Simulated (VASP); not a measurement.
# AgPdO2 in VASP: notebook, part 2 of 2

VASP 6.6.1. The steps go on from the part before.

### Step 4. Single point, LDA (shortest bond scaled by 0.95)

INCAR reads:

```
PREC = Accurate
ENCUT = 520
EDIFF = 1E-7
ISMEAR = -1
SIGMA = 0.05
LREAL = False
LASPH = True
NELM = 100
ALGO = Normal
ISIF = 2
LWAVE = False
LCHARG = True
GGA = CA
LELF = True
LVHAR = True
NBANDS = 24
```

KPOINTS reads:

```
regular mesh
0
Gamma
  8 7 5
```

POSCAR reads:

```
AgPdO2
1.0
    3.0045097400      0.0000000000      0.0000000000
    0.0000000000      3.3471709200      0.0000000000
    0.0000000000      0.0000000000      5.4231404900
Ag Pd O
1 1 2
Direct
    0.5000000000      0.5000000000      0.5000000000
   -0.0125000000      0.0000000000      0.0061510632
    0.5125000000      0.0000000000      0.2398914668
    0.5000000000      0.0000000000      0.7539574700
```

Potentials or basis: VASP PAW LDA potentials, release 64 (Ag, Pd, O).

Command:

```console
$ cat potpaw_LDA.64/Ag/POTCAR potpaw_LDA.64/Pd/POTCAR potpaw_LDA.64/O/POTCAR > POTCAR
$ mpirun -np 1 vasp_std > vasp.out
```

OUTCAR:

```text
PREC = Accurate
   ENCUT = 520
   EDIFF = 1E-7
   ISMEAR = -1
   LREAL = False
   LASPH = True
   NELM = 100
   ISIF = 2
   GGA = CA

 ion  position               nearest neighbor table
   1  0.500  0.500  0.500-   4 2.17   4 2.17   3 2.19   3 2.19   2 3.48   2 3.48   2 3.51   2 3.51

   2  0.987  0.000  0.006-   3 1.91   4 2.00   3 2.02   4 2.06   1 3.48   1 3.48   1 3.51   1 3.51

   3  0.513  0.000  0.240-   2 1.91   2 2.02   1 2.19   1 2.19
   4  0.500  0.000  0.754-   2 2.00   2 2.06   1 2.17   1 2.17

  LATTYP: Found a simple orthorhombic cell.
 ALAT       =     3.0045097400
 B/A-ratio  =     1.1140489496
 C/A-ratio  =     1.8050001362

  Lattice vectors:

 A1 = (   3.0045097400,   0.0000000000,   0.0000000000)
 A2 = (   0.0000000000,   3.3471709200,   0.0000000000)
 A3 = (   0.0000000000,   0.0000000000,   5.4231404900)

Analysis of symmetry for initial positions (statically):
=====================================================================
 Subroutine PRICEL returns:
 Original cell was already a primitive cell.

 Routine SETGRP: Setting up the symmetry group for a
 simple orthorhombic supercell.

 Subroutine GETGRP returns: Found  2 space group operations
 (whereof  2 operations were pure point group operations)
 out of a pool of  8 trial point group operations.

The static configuration has the point symmetry C_1h.

Analysis of symmetry for dynamics (positions and initial velocities):
=====================================================================
 Subroutine PRICEL returns:
 Original cell was already a primitive cell.

 Routine SETGRP: Setting up the symmetry group for a
 simple orthorhombic supercell.

 Subroutine GETGRP returns: Found  2 space group operations
 (whereof  2 operations were pure point group operations)
 out of a pool of  8 trial point group operations.

The dynamic configuration has the point symmetry C_1h.

 Subroutine INISYM returns: Found  2 space group operations
 (whereof  2 operations are pure point group operations),
 and found     1 'primitive' translations

----------------------------------------------------------------------------------------

                                     Primitive cell

  volume of cell :      54.5384

  direct lattice vectors                    reciprocal lattice vectors
     3.004509740  0.000000000  0.000000000     0.332833003  0.000000000  0.000000000
     0.000000000  3.347170920  0.000000000     0.000000000  0.298759766  0.000000000
     0.000000000  0.000000000  5.423140490     0.000000000  0.000000000  0.184395002

  length of vectors
     3.004509740  3.347170920  5.423140490     0.332833003  0.298759766  0.184395002

  position of ions in fractional coordinates (direct lattice)
     0.500000000  0.500000000  0.500000000
     0.987500000  0.000000000  0.006151063
     0.512500000  0.000000000  0.239891467
     0.500000000  0.000000000  0.753957470

  ion indices of the primitive-cell ions
   primitive index   ion index
                 1           1
                 2           2
                 3           3
                 4           4

----------------------------------------------------------------------------------------

 KPOINTS: regular mesh

Automatic generation of k-mesh.
 Grid dimensions read from file:
 generate k-points for:    8    7    5

 Generating k-lattice:

  Cartesian coordinates                     Fractional coordinates (reciprocal lattice)
     0.041604125  0.000000000  0.000000000     0.125000000  0.000000000  0.000000000
     0.000000000  0.042679967  0.000000000     0.000000000  0.142857143  0.000000000
     0.000000000  0.000000000  0.036879000     0.000000000  0.000000000  0.200000000

  Length of vectors
     0.041604125  0.042679967  0.036879000

  Shift w.r.t. Gamma in fractional coordinates (k-lattice)
     0.000000000  0.000000000  0.000000000

 Subroutine IBZKPT returns following result:
 ===========================================

 Found     84 irreducible k-points:

 Following reciprocal coordinates:
            Coordinates               Weight
  0.000000  0.000000  0.000000      1.000000
  0.125000  0.000000  0.000000      2.000000
  0.250000  0.000000  0.000000      2.000000
  0.375000  0.000000  0.000000      2.000000
  0.500000  0.000000  0.000000      1.000000
  0.000000  0.142857  0.000000      2.000000
[... 16 lines left out ...]
  0.125000  0.000000 -0.200000      2.000000
  0.250000  0.000000  0.200000      2.000000
 [... further k-points ...]
   k-points           NKPTS =     84   k-points in BZ     NKDIM =     84   number of bands    NBANDS=     24
   number of dos      NEDOS =    301   number of ions     NIONS =      4
   total plane-waves  NPLWV =  26880
   dimension x,y,z NGX =    24 NGY =   28 NGZ =   40
   dimension x,y,z NGXF=    48 NGYF=   56 NGZF=   80
   ions per type =               1   1   2
   NGX,Y,Z   is equivalent  to a cutoff of  13.28, 13.91, 12.26 a.u.
   NGXF,Y,Z  is equivalent  to a cutoff of  26.56, 27.81, 24.52 a.u.
 SYSTEM =  unknown system
   PREC   = accura    normal or accurate (medium, high low for compatibility)
   ISTART =      0    job   : 0-new  1-cont  2-samecut
   ICHARG =      2    charge: 1-file 2-atom 10-const
   ISPIN  =      1    spin polarized calculation?
   LNONCOLLINEAR =      F non collinear calculations
   LSORBIT =      F    spin-orbit coupling
   LASPH  =      T    aspherical Exc in radial PAW
   ENCUT  =  520.0 eV  38.22 Ry    6.18 a.u.   5.59  6.22 10.08*2*pi/ulx,y,z
   NELM   =    100;   NELMIN=  2; NELMDL= -5     # of ELM steps
   EDIFF  = 0.1E-06   stopping-criterion for ELM
   LREAL  =      F    real-space projection
   EDIFFG = 0.1E-05   stopping-criterion for IOM
   NSW    =      0    number of steps for IOM
   IBRION =     -1    ionic relax: 0-MD 1-quasi-New 2-CG
   NFREE  =      0    steps in history (QN), initial steepest desc. (CG)
   ISIF   =      2    stress and relaxation
   ISYM   =      2    0-nonsym 1-usesym 2-fastsym
   POTIM  = 0.5000    time-step for ionic-motion
   TEBEG  =    0.0;   TEEND  =   0.0 temperature during run
   PSTRESS=    0.0 pullay stress
   NELECT =      33.0000    total number of electrons
   NUPDOWN=      -1.0000    fix difference up-down
   EMIN   =  10.00;   EMAX   =-10.00  energy-range for DOS
   EFERMI =   0.00;   METHOD = LEGACY
   ISMEAR =    -1;   SIGMA  =   0.05  broadening in eV -4-tet -1-fermi 0-gaus
   EFERMI_NEDOS =   21; number of points for ismear=-14 and -15
   IALGO  =     38    algorithm
   IMIX   =      4    mixing-type and parameters
     AMIX     =   0.40;   BMIX     =  1.00
     AMIX_MAG =   1.60;   BMIX_MAG =  1.00
  volume/ion in A,a.u.               =      13.63        92.01
  Fermi-wavevector in a.u.,A,eV,Ry     =   1.384667  2.616641 26.086489  1.917303
  Thomas-Fermi vector in A             =   2.509150
   LORBIT       =      0    0 simple, 1 ext, 2 COOP (PROOUT), +10 PAW based schemes
   GGA     = CA    functional components
   LHFCALC =     F    Hartree Fock is set to
   AEXX    =    0.0000 exact exchange contribution
   IVDW    =     0    specifies the selected vdW correction
   LEPSILON=     F    determine dielectric tensor
   LRPA    =     F    only Hartree local field effects (RPA)
 non-spin polarized calculation
  energy-cutoff  :      520.00
  volume of cell :       54.54
 maximum number of plane-waves:      1491
 NGX is ok and might be reduce to    24
   NGX = 11   NGY = 13   NGZ = 21

 number of electron      33.0000000 magnetization

 Free energy of the ion-electron system (eV)
  ---------------------------------------------------
  ext. energy  EPLUGINS =         0.00000000
  ---------------------------------------------------
  free energy    TOTEN  =       -22.91732206 eV

  energy without entropy =      -22.90397745  energy(sigma->0) =      -22.91064976

 E-fermi :   5.3352     XC(G=0): -11.7163

 val. band max:        5.3287064877   @ k =   0.0000   0.2857   0.2000
 cond. band min:       5.3700438170   @ k =   0.0000   0.4286   0.2000
 fundamental gap:      0.0413373292
 Fermi energy:         5.3351936532

 k-point     1 :       0.0000    0.0000    0.0000
  band No.  band energies     occupation
      1     -13.8128      2.00000
      2     -12.5779      2.00000
      3      -2.7453      2.00000
      4      -1.3007      2.00000
      5      -0.9308      2.00000
      6       0.5359      2.00000
[... 637 lines left out ...]
     23      17.2987      0.00000
     24      18.9081      0.00000

 [... further k-points ...]

------------------------ aborting loop because EDIFF is reached ----------------------------------------

  FORCE on cell =-STRESS in cart. coord.  units (eV):
  Direction    XX          YY          ZZ          XY          YZ          ZX
  --------------------------------------------------------------------------------------
  -------------------------------------------------------------------------------------
  Total       -1.8911577     -2.3292635     -2.5293532      0.0000000      0.0000000     -0.7483477
  in kB      -55.5566393    -68.4268954    -74.3049425      0.0000000      0.0000000    -21.9842507
  external PRESSURE =     -66.0961590 kB  Pullay stress =       0.0000000 kB

 VOLUME and BASIS-vectors are now :
 -----------------------------------------------------------------------------
  energy-cutoff  :      520.00
  volume of cell :       54.54
      direct lattice vectors                 reciprocal lattice vectors
     3.004509740  0.000000000  0.000000000     0.332833003  0.000000000  0.000000000
     0.000000000  3.347170920  0.000000000     0.000000000  0.298759766  0.000000000
     0.000000000  0.000000000  5.423140490     0.000000000  0.000000000  0.184395002

 POSITION                                       TOTAL-FORCE (eV/Angst)
 -----------------------------------------------------------------------------------
      1.50225      1.67359      2.71157         0.085614      0.000000      0.026717
      2.96695      0.00000      0.03336         1.398461      0.000000     -1.330063
      1.53981      0.00000      1.30097        -1.070910      0.000000      0.850813
      1.50225      0.00000      4.08882        -0.413165      0.000000      0.452533
 -----------------------------------------------------------------------------------
    total drift:                                0.000091      0.000000      0.000441

  FREE ENERGIE OF THE ION-ELECTRON SYSTEM (eV)
  ---------------------------------------------------
  free  energy   TOTEN  =       -22.9173220634 eV

  energy  without entropy=      -22.9039774539  energy(sigma->0) =      -22.91064976
```

Wall time 94 s (1 thread of Intel Xeon Platinum 8259CL at 2.50GHz (Skylake/Cascade Lake), shared host); peak memory 0.23 GiB.

What came out:

```
Free energy            : -22.9173 eV
Pressure               : -6.6 GPa
Largest force          : 1.930 eV/Å
Band gap on the k mesh : zero (an odd number of electrons rules out a gap without spin polarisation)
```

Forces in eV/Å, atoms in the order of the input:
```
Ag   0.086  0.000  0.027
Pd   1.398  0.000 -1.330
O   -1.071  0.000  0.851
O   -0.413  0.000  0.453
```

Caveat: the cell differs from its parent crystal (shortest bond scaled by 0.95); the cell stands under tension; an odd number of electrons without spin polarisation forces a metal; a magnetic or distorted state may lie lower.

### Step 5. The runs side by side

```csv
cell,gap on the mesh (eV),pressure (GPa),largest force (eV/Å)
"as given, atomic positions A",none,-7.9,0.20
"as given, atomic positions B",none,-6.0,3.22
"as given, atomic positions C",none,-6.6,1.93
```

Alike in all rows: task single point; level LDA; potentials or basis VASP PAW LDA potentials, release 64 (Ag, Pd, O); no spin polarisation; k mesh 8 × 7 × 5; cutoff (eV) 520; smearing fermi-dirac 0.05 eV.

Caveats: the cell stands under tension; an odd number of electrons without spin polarisation forces a metal; a magnetic or distorted state may lie lower.

Total energies depend on the potentials used, so only differences within one code and one set of settings carry meaning.

The gap in the log of VASP goes by the Fermi energy; the results here count the filled bands.